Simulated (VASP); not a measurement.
Set up this calculation in VASP 6.6.1, as the native input.

```yaml
Task: single point
Functional: LDA
Potentials_or_basis: VASP PAW LDA potentials, release 64 (Se, In_d)
Cutoff: 400 eV
k_mesh: 12 × 12 × 1
Occupations: gaussian, width 0.04 eV
Spin: no spin polarisation
Dipole_correction: yes
Further_INCAR_settings: ALGO = Normal; EDIFF = 1e-06; NBANDS = 30; NELMDL = -8
```

The structure of In2Se3 lies in POSCAR:

```
In2Se3
1.0
    4.0248869597      0.0000000000      0.0000000000
   -2.0124434798      3.4856543544      0.0000000000
    0.0000000000      0.0000000000     28.1500000000
Se In
3 2
Direct
    0.0000000000      0.0000000000      0.4958576283
    0.6666666667      0.3333333333      0.6278220574
    0.0000000000      0.0000000000      0.7314366390
    0.6666666667      0.3333333333      0.5391283823
    0.3333333333      0.6666666667      0.6856041499
```

One way to write it, as run:

INCAR

```
PREC = Accurate
ENCUT = 400
EDIFF = 1E-6
ISMEAR = 0
SIGMA = 0.04
LREAL = F
LASPH = T
NELM = 120
ALGO = Normal
ISIF = 2
LWAVE = F
LCHARG = T
LDIPOL = T
IDIPOL = 3
DIPOL = 0.5 0.5 0.616
GGA = CA
LELF = T
LVHAR = T
LVACPOTAV = T
NBANDS = 30
GGA_COMPAT = F
NELMDL = -8
```

KPOINTS

```
Automatic mesh
0
Gamma
  12 12 1
```

Potentials or basis: VASP PAW LDA potentials, release 64 (Se, In_d).

Command:

```bash
$ cat potpaw_LDA.64/Se/POTCAR potpaw_LDA.64/In_d/POTCAR > POTCAR
$ mpirun -np 1 vasp_std > vasp.out
```

Results of the run:

The largest force is 0.021 eV/Å and the band gap on the k mesh is 0.73 eV (least direct gap 0.84 eV).

Caveat: semilocal functionals underestimate gaps, and a narrow one can read as zero; spin-orbit coupling is left out, which moves the levels of the heavy elements.

Run time: 5.7 min on 1 thread of Intel(R) Xeon(R) Processor (Emerald Rapids), with other jobs on the host, peak memory 0.37 GiB.
